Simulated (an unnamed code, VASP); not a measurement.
## GeSb2 in VASP and in the unnamed code

```
CELL_PARAMETERS angstrom
5.24469 0.00000 0.00000
0.00000 6.40110 0.00000
0.00000 0.00000 3.99600
ATOMIC_POSITIONS crystal
Ge 0.00000 0.00000 0.00000
Ge 0.50000 0.50000 0.50000
Sb 0.20040 0.37870 0.00000
Sb 0.79960 0.62130 0.00000
Sb 0.70040 0.12130 0.50000
Sb 0.29960 0.87870 0.50000
```

Alike in both runs: task single point; functional PBE; k mesh 4 × 4 × 4; occupations gaussian, width 0.1 eV; no spin polarisation.

|  | VASP | unnamed code |
| --- | --- | --- |
| version | VASP 6.6.1 | unnamed code |
| potentials or method | VASP PAW PBE potentials, release 64 (Ge_d, Sb) | scalar-relativistic, plane waves, PAW |
| plane-wave cutoff (eV) | 500 | 420 |
| valence electrons in the cell | 48 | 88 |

```csv
,VASP,unnamed code,unnamed code less VASP
gap on the k mesh at the Fermi level (eV),none,none,-
pressure (GPa),22.4,22.1,-0.20
"traceless stress, the component that is largest in VASP (GPa)",-3.89,-3.78,+0.108
rms of the force components (eV/Å),0.350,0.325,-0.0255
```

Atom by atom the forces differ by 0.027 eV/Å (rms over components). A gap of «none» marks a metal or a gap that the smearing closes. VASP's potentials hold 48 valence electrons a cell and the unnamed code's 88, so a difference there can come from the potentials and not from the codes.

The k mesh is coarse, so the values compare programs but aren't converged. Neither program's run includes spin-orbit coupling.

Time and hardware:

- unnamed code: 16 s of wall time on 1 thread of an Arm Neoverse V1, started by `dft run input.yaml --threads 1 --pin off --max-ram 2560MiB --backend cpu --events-out ev --progress --plain --runs-dir out`.

Each run was timed once on a host shared with other jobs, which can slow it. A time includes anything else that the run computed. The unnamed code was a development build. These times show the scale of the cost.
